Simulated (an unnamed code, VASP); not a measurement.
## Rh in VASP and in the unnamed code

File INCAR:

```
SYSTEM = Rh
PREC = Accurate ; ENCUT = 520
EDIFF = 1E-6 ; ISMEAR = 0
SIGMA = 0.15 ; LREAL = .FALSE.
LASPH = .TRUE. ; NELM = 60
ALGO = Fast ; ISIF = 2
LWAVE = .FALSE. ; LCHARG = .FALSE.
GGA = PS ; NBANDS = 22
```

The input KPOINTS:

```
regular mesh
0
G
  21 21 12
  0 0 0
```

Contents of POSCAR:

```
Rh
1.0
    2.6879620917      0.0000000000      0.0000000000
   -1.3439810458      2.3278434558      0.0000000000
    0.0000000000      0.0000000000      4.5055620581
Rh
2
Direct
    0.6666666667      0.3333333333      0.7500000000
    0.3333333333      0.6666666667      0.2500000000
```

Input for the unnamed code:

```yaml
crystal:
  lattice:
    - [2.6879620917, 0.0, 0.0]
    - [-1.3439810458, 2.3278434558, 0.0]
    - [0.0, 0.0, 4.5055620581]
  atoms:
    - { symbol: Rh, position: [0.6666666667, 0.3333333333, 0.75] }
    - { symbol: Rh, position: [0.3333333333, 0.6666666667, 0.25] }
basis:
  ecutwfc: 420
kpoints:
  mp_grid: { grid: [21, 21, 12] }
hamiltonian:
  xc: pbesol
  pseudopotentials: { kind: paw, paw: { folder: soft_1 } }
scf:
  occupations: { method: gaussian, width: 0.15 }
output:
  forces: true
  stress: true
  eigenvalues: true
```

Alike in both runs: task single point; functional PBEsol; k mesh 21 × 21 × 12; occupations gaussian, width 0.15 eV; no spin polarisation.

```csv
,VASP,unnamed code
version,VASP 6.6.1,unnamed code
potentials or method,"VASP PAW PBE potentials, release 64 (Rh_pv)","scalar-relativistic, plane waves, PAW"
plane-wave cutoff (eV),520,420
valence electrons in the cell,30,34
```

VASP gave:

| Item | Value |
| --- | --- |
| gap on the k mesh at the Fermi level (eV) | none |
| pressure (GPa) | -10.0 |
| traceless stress, the component that is largest in VASP (GPa) | -6.39 |

Question: What did the unnamed code give for the same quantities?

Answer: gap on the k mesh at the Fermi level (eV): none; pressure (GPa): -10.1; traceless stress, the component that is largest in VASP (GPa): -6.40.

VASP's potentials were made for PBE, not for PBEsol, and the unnamed code warns of the same on its side. A gap of «none» marks a metal or a gap that the smearing closes. VASP's potentials hold 30 valence electrons a cell and the unnamed code's 34, so a difference there can come from the potentials and not from the codes.

How long it took:

|  | VASP | unnamed code |
| --- | --- | --- |
| wall time | not given | 15 s |
| run on | 1 core | 1 thread |
| processor | AMD EPYC 7571 | Arm Neoverse N1 |
| launch command | `mpirun -np 1 vasp_std > vasp.out` | `dft run input.yaml --threads 1 --pin off --max-ram 2048MiB --backend cpu --events-out ev --progress --plain --runs-dir out` |

Each run was timed once on a host shared with other jobs, which can slow it. A run may also have computed things that aren't shown. The unnamed code was a development build. These times show the scale of the cost.
